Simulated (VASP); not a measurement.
# Ti (Fd-3m) in VASP: notebook

Runs on Ti. Level: RPBE. Tasks: single point.

All numbers are computed with VASP 6.6.1; they aren't measurements. Logs are shortened: lines on timing, memory, paths and dates and some standing lists are left out, and cuts for length are marked.

### 1 The cell of the first run

Symmetry: Fd-3m, No. 227, cubic system. The conventional cell has a = 5.664 Å, b = 5.664 Å, c = 5.664 Å, α = 90.00°, β = 90.00°, γ = 90.00°. Ti (site symmetry -43m) has 4 Ti at 2.45 Å within 3.2 Å.

This isn't the form of Ti at room conditions, which is hcp.

### 2 Single point, RPBE (22.71 Å³/atom)

INCAR reads:

```
SYSTEM = Ti
PREC     = Accurate       ! precision mode
ENCUT    = 500            ! plane-wave cutoff, eV
EDIFF    = 1E-6           ! SCF threshold, eV
ISMEAR   = -1             ! smearing method
SIGMA    = 0.1            ! smearing width, eV
LREAL    = .FALSE.        ! projectors in reciprocal space
LASPH    = .TRUE.         ! aspherical terms in the spheres
NELM     = 120            ! most SCF steps
ALGO     = Normal         ! electronic algorithm
ISIF     = 2              ! what is computed and relaxed
LWAVE    = .FALSE.        ! write WAVECAR
LCHARG   = .TRUE.         ! write CHGCAR
GGA      = RP             ! functional
LELF     = .TRUE.         ! ELF
LVHAR    = .TRUE.       
NBANDS   = 19             ! bands
GGA_COMPAT= .FALSE.
```

KPOINTS reads:

```
Automatic mesh
0
G
  11 11 11
  0 0 0
```

POSCAR reads:

```
Ti
1.0
    0.0000000000      2.8317662236      2.8317662236
    2.8317662236      0.0000000000      2.8317662236
    2.8317662236      2.8317662236      0.0000000000
Ti
2
Direct
    0.1250000000      0.1250000000      0.1250000000
    0.8750000000      0.8750000000      0.8750000000
```

Potentials or basis: VASP PAW PBE potentials, release 64 (Ti_sv).

Launch:

```bash
$ cat potpaw_PBE.64/Ti_sv/POTCAR > POTCAR
$ mpirun -np 1 vasp_std > vasp.out
```

OUTCAR:

```text
SYSTEM = Ti
   PREC = Accurate
   ENCUT = 500
   EDIFF = 1E-6
   ISMEAR = -1
   LREAL = .FALSE.
   LASPH = .TRUE.
   NELM = 120
   ISIF = 2
   GGA = RP

 ion  position               nearest neighbor table
   1  0.125  0.125  0.125-   2 2.45   2 2.45   2 2.45   2 2.45
   2  0.875  0.875  0.875-   1 2.45   1 2.45   1 2.45   1 2.45

  LATTYP: Found a face centered cubic cell.
 ALAT       =     5.6635324472

  Lattice vectors:

 A1 = (   0.0000000000,   2.8317662236,   2.8317662236)
 A2 = (   2.8317662236,   0.0000000000,   2.8317662236)
 A3 = (   2.8317662236,   2.8317662236,   0.0000000000)

Analysis of symmetry for initial positions (statically):
=====================================================================
 Subroutine PRICEL returns:
 Original cell was already a primitive cell.

 Routine SETGRP: Setting up the symmetry group for a
 face centered cubic supercell.

 Subroutine GETGRP returns: Found 48 space group operations
 (whereof 12 operations were pure point group operations)
 out of a pool of 48 trial point group operations.

The static configuration has the point symmetry D_3d.
 The point group associated with its full space group is O_h .

Analysis of symmetry for dynamics (positions and initial velocities):
=====================================================================
 Subroutine PRICEL returns:
 Original cell was already a primitive cell.

 Routine SETGRP: Setting up the symmetry group for a
 face centered cubic supercell.

 Subroutine GETGRP returns: Found 48 space group operations
 (whereof 12 operations were pure point group operations)
 out of a pool of 48 trial point group operations.

The dynamic configuration has the point symmetry D_3d.
 The point group associated with its full space group is O_h .

 Subroutine INISYM returns: Found 48 space group operations
 (whereof 12 operations are pure point group operations),
 and found     1 'primitive' translations

----------------------------------------------------------------------------------------

                                     Primitive cell

  volume of cell :      45.4153

  direct lattice vectors                    reciprocal lattice vectors
     0.000000000  2.831766224  2.831766224    -0.176568248  0.176568248  0.176568248
     2.831766224  0.000000000  2.831766224     0.176568248 -0.176568248  0.176568248
     2.831766224  2.831766224  0.000000000     0.176568248  0.176568248 -0.176568248

  length of vectors
     4.004722199  4.004722199  4.004722199     0.305825176  0.305825176  0.305825176

  position of ions in fractional coordinates (direct lattice)
     0.125000000  0.125000000  0.125000000
     0.875000000  0.875000000  0.875000000

  ion indices of the primitive-cell ions
   primitive index   ion index
                 1           1
                 2           2

----------------------------------------------------------------------------------------

 KPOINTS: Automatic mesh

Automatic generation of k-mesh.
 Grid dimensions read from file:
 generate k-points for:   11   11   11

 Generating k-lattice:

  Cartesian coordinates                     Fractional coordinates (reciprocal lattice)
    -0.016051659  0.016051659  0.016051659     0.090909091  0.000000000  0.000000000
     0.016051659 -0.016051659  0.016051659     0.000000000  0.090909091  0.000000000
     0.016051659  0.016051659 -0.016051659     0.000000000  0.000000000  0.090909091

  Length of vectors
     0.027802289  0.027802289  0.027802289

  Shift w.r.t. Gamma in fractional coordinates (k-lattice)
     0.000000000  0.000000000  0.000000000

 Subroutine IBZKPT returns following result:
 ===========================================

 Found     56 irreducible k-points:

 Following reciprocal coordinates:
            Coordinates               Weight
  0.000000  0.000000  0.000000      1.000000
  0.090909  0.000000  0.000000      8.000000
  0.181818  0.000000  0.000000      8.000000
  0.272727  0.000000  0.000000      8.000000
  0.363636  0.000000  0.000000      8.000000
  0.454545  0.000000  0.000000      8.000000
[... 16 lines left out ...]
 -0.272727  0.181818  0.000000     24.000000
 -0.181818  0.181818  0.000000     12.000000
 [... further k-points ...]
   k-points           NKPTS =     56   k-points in BZ     NKDIM =     56   number of bands    NBANDS=     19
   number of dos      NEDOS =    301   number of ions     NIONS =      2
   total plane-waves  NPLWV =  27000
   dimension x,y,z NGX =    30 NGY =   30 NGZ =   30
   dimension x,y,z NGXF=    60 NGYF=   60 NGZF=   60
   ions per type =               2
   NGX,Y,Z   is equivalent  to a cutoff of  12.45, 12.45, 12.45 a.u.
   NGXF,Y,Z  is equivalent  to a cutoff of  24.91, 24.91, 24.91 a.u.
 SYSTEM =  Ti
   PREC   = accura    normal or accurate (medium, high low for compatibility)
   ISTART =      0    job   : 0-new  1-cont  2-samecut
   ICHARG =      2    charge: 1-file 2-atom 10-const
   ISPIN  =      1    spin polarized calculation?
   LNONCOLLINEAR =      F non collinear calculations
   LSORBIT =      F    spin-orbit coupling
   LASPH  =      T    aspherical Exc in radial PAW
   ENCUT  =  500.0 eV  36.75 Ry    6.06 a.u.   7.30  7.30  7.30*2*pi/ulx,y,z
   NELM   =    120;   NELMIN=  2; NELMDL= -5     # of ELM steps
   EDIFF  = 0.1E-05   stopping-criterion for ELM
   LREAL  =      F    real-space projection
   EDIFFG = 0.1E-04   stopping-criterion for IOM
   NSW    =      0    number of steps for IOM
   IBRION =     -1    ionic relax: 0-MD 1-quasi-New 2-CG
   NFREE  =      0    steps in history (QN), initial steepest desc. (CG)
   ISIF   =      2    stress and relaxation
   ISYM   =      2    0-nonsym 1-usesym 2-fastsym
   POTIM  = 0.5000    time-step for ionic-motion
   TEBEG  =    0.0;   TEEND  =   0.0 temperature during run
   PSTRESS=    0.0 pullay stress
   NELECT =      24.0000    total number of electrons
   NUPDOWN=      -1.0000    fix difference up-down
   EMIN   =  10.00;   EMAX   =-10.00  energy-range for DOS
   EFERMI =   0.00;   METHOD = LEGACY
   ISMEAR =    -1;   SIGMA  =   0.10  broadening in eV -4-tet -1-fermi 0-gaus
   EFERMI_NEDOS =   21; number of points for ismear=-14 and -15
   IALGO  =     38    algorithm
   IMIX   =      4    mixing-type and parameters
     AMIX     =   0.40;   BMIX     =  1.00
     AMIX_MAG =   1.60;   BMIX_MAG =  1.00
  volume/ion in A,a.u.               =      22.71       153.24
  Fermi-wavevector in a.u.,A,eV,Ry     =   1.323563  2.501171 23.834933  1.751818
  Thomas-Fermi vector in A             =   2.453162
   LORBIT       =      0    0 simple, 1 ext, 2 COOP (PROOUT), +10 PAW based schemes
   GGA     = RP    functional components
   LHFCALC =     F    Hartree Fock is set to
   AEXX    =    0.0000 exact exchange contribution
   IVDW    =     0    specifies the selected vdW correction
   LEPSILON=     F    determine dielectric tensor
   LRPA    =     F    only Hartree local field effects (RPA)
 non-spin polarized calculation
  energy-cutoff  :      500.00
  volume of cell :       45.42
 maximum number of plane-waves:      1179
 NGX is ok and might be reduce to    30

 number of electron      23.9999998 magnetization

 Free energy of the ion-electron system (eV)
  ---------------------------------------------------
  ext. energy  EPLUGINS =         0.00000000
  ---------------------------------------------------
  free energy    TOTEN  =       -10.25636059 eV

  energy without entropy =      -10.04639684  energy(sigma->0) =      -10.15137871

 E-fermi :   5.5429     XC(G=0):  -9.8887

 val. band max:        5.5354963099   @ k =   0.3636   0.1818   0.0000
 cond. band min:       5.5439354584   @ k =  -0.0909   0.0909   0.0000
 fundamental gap:      0.0084391485
 Fermi energy:         5.5428907696

 k-point     1 :       0.0000    0.0000    0.0000
  band No.  band energies     occupation
      1     -51.3165      2.00000
      2     -50.8105      2.00000
      3     -27.7029      2.00000
      4     -27.7029      2.00000
      5     -27.7029      2.00000
      6     -26.9654      2.00000
[... 11 lines left out ...]
     18       9.4403      0.00000
     19       9.4403      0.00000

 k-point     2 :       0.0909    0.0000    0.0000
  band No.  band energies     occupation
      1     -51.3090      2.00000
      2     -50.8184      2.00000
      3     -27.7110      2.00000
      4     -27.7110      2.00000
      5     -27.7034      2.00000
      6     -26.9663      2.00000
[... 11 lines left out ...]
     18       9.4324      0.00000
     19       9.4324      0.00000

 k-point     3 :       0.1818    0.0000    0.0000
  band No.  band energies     occupation
      1     -51.2876      2.00000
      2     -50.8406      2.00000
      3     -27.7316      2.00000
      4     -27.7316      2.00000
      5     -27.7047      2.00000
      6     -26.9683      2.00000
[... 11 lines left out ...]
     18       9.4007      0.00000
     19       9.4007      0.00000

 k-point     4 :       0.2727    0.0000    0.0000
  band No.  band energies     occupation
      1     -51.2558      2.00000
      2     -50.8735      2.00000
      3     -27.7571      2.00000
      4     -27.7571      2.00000
      5     -27.7073      2.00000
      6     -26.9701      2.00000
[... 11 lines left out ...]
     18       9.3257      0.00000
     19       9.3257      0.00000

 k-point     5 :       0.3636    0.0000    0.0000
  band No.  band energies     occupation
      1     -51.2209      2.00000
      2     -50.9095      2.00000
      3     -27.7792      2.00000
      4     -27.7792      2.00000
      5     -27.7105      2.00000
      6     -26.9709      2.00000
[... 11 lines left out ...]
     18       9.1925      0.00000
     19       9.1925      0.00000

 k-point     6 :       0.4545    0.0000    0.0000
  band No.  band energies     occupation
      1     -51.1956      2.00000
      2     -50.9353      2.00000
      3     -27.7918      2.00000
      4     -27.7918      2.00000
      5     -27.7128      2.00000
      6     -26.9709      2.00000
[... 11 lines left out ...]
     18       9.0427      0.00000
     19       9.0427      0.00000

 k-point     7 :       0.0909    0.0909    0.0000
  band No.  band energies     occupation
      1     -51.3064      2.00000
      2     -50.8210      2.00000
      3     -27.7206      2.00000
      4     -27.7206      2.00000
      5     -27.6885      2.00000
      6     -26.9816      2.00000
[... 11 lines left out ...]
     18       9.3420      0.00000
     19       9.5037      0.00000

 k-point     8 :       0.1818    0.0909    0.0000
  band No.  band energies     occupation
      1     -51.2895      2.00000
      2     -50.8387      2.00000
      3     -27.7423      2.00000
      4     -27.7416      2.00000
      5     -27.6773      2.00000
      6     -26.9949      2.00000
[... 256 lines left out ...]
 k-point    20 :       0.4545    0.1818    0.0000
  band No.  band energies     occupation
      1     -51.1844      2.00000
      2     -50.9467      2.00000
      3     -27.8532      2.00000
      4     -27.8218      2.00000
      5     -27.5866      2.00000
      6     -27.0905      2.00000
[... 11 lines left out ...]
     18       8.8117      0.00000
     19       9.3696      0.00000

 k-point    21 :      -0.4545    0.1818    0.0000
  band No.  band energies     occupation
      1     -51.1659      2.00000
      2     -50.9656      2.00000
      3     -27.8700      2.00000
      4     -27.8194      2.00000
      5     -27.5848      2.00000
      6     -27.0913      2.00000
[... 11 lines left out ...]
     18       9.0562      0.00000
     19       9.1495      0.00000

 k-point    22 :      -0.3636    0.1818    0.0000
  band No.  band energies     occupation
      1     -51.1773      2.00000
      2     -50.9540      2.00000
      3     -27.8696      2.00000
      4     -27.8046      2.00000
      5     -27.5976      2.00000
      6     -27.0776      2.00000
[... 11 lines left out ...]
     18       8.6443      0.00000
     19       9.4239      0.00000

 k-point    23 :      -0.2727    0.1818    0.0000
  band No.  band energies     occupation
      1     -51.2090      2.00000
      2     -50.9216      2.00000
      3     -27.8507      2.00000
      4     -27.7812      2.00000
      5     -27.6227      2.00000
      6     -27.0520      2.00000
[... 11 lines left out ...]
     18       8.5903      0.00000
     19       9.5610      0.00000

 k-point    24 :      -0.1818    0.1818    0.0000
  band No.  band energies     occupation
      1     -51.2438      2.00000
      2     -50.8859      2.00000
      3     -27.8158      2.00000
      4     -27.7558      2.00000
      5     -27.6539      2.00000
      6     -27.0203      2.00000
[... 11 lines left out ...]
     18       8.8903      0.00000
     19       9.5842      0.00000

 [... further k-points ...]

------------------------ aborting loop because EDIFF is reached ----------------------------------------

  FORCE on cell =-STRESS in cart. coord.  units (eV):
  Direction    XX          YY          ZZ          XY          YZ          ZX
  --------------------------------------------------------------------------------------
  -------------------------------------------------------------------------------------
  Total        0.7595388      0.7595388      0.7595388     -0.0000000      0.0000000      0.0000000
  in kB       26.7952826     26.7952826     26.7952826     -0.0000000      0.0000000      0.0000000
  external PRESSURE =      26.7952826 kB  Pullay stress =       0.0000000 kB

 VOLUME and BASIS-vectors are now :
 -----------------------------------------------------------------------------
  energy-cutoff  :      500.00
  volume of cell :       45.42
      direct lattice vectors                 reciprocal lattice vectors
     0.000000000  2.831766224  2.831766224    -0.176568248  0.176568248  0.176568248
     2.831766224  0.000000000  2.831766224     0.176568248 -0.176568248  0.176568248
     2.831766224  2.831766224  0.000000000     0.176568248  0.176568248 -0.176568248

 POSITION                                       TOTAL-FORCE (eV/Angst)
 -----------------------------------------------------------------------------------
      0.70794      0.70794      0.70794        -0.000000      0.000000     -0.000000
      4.95559      4.95559      4.95559         0.000000     -0.000000      0.000000
 -----------------------------------------------------------------------------------
    total drift:                               -0.000000      0.000000      0.000000

  FREE ENERGIE OF THE ION-ELECTRON SYSTEM (eV)
  ---------------------------------------------------
  free  energy   TOTEN  =       -10.2563605873 eV

  energy  without entropy=      -10.0463968401  energy(sigma->0) =      -10.15137871
```

Run time: 33 s. Hardware: 1 thread of Intel Xeon 8481C, shared host; peak memory 0.19 GiB.

Results:

| Quantity | Value |
| --- | --- |
| Free energy | -10.2564 eV |
| Pressure | 2.7 GPa |
| Band gap on the k mesh | zero (bands 12 and 13 overlap by 0.20 eV) |

Levels at points of the mesh, in eV from the Fermi level:
```
           k point  band 10  band 11  band 12  band 13  band 14  band 15
(0.00, 0.00, 0.00)    -0.61    -0.61    -0.14    -0.14    -0.14     1.70
```

Caveat: the PAW data sets were made with another functional, which shifts forces and pressure a little.

[end of part 1 of 2]
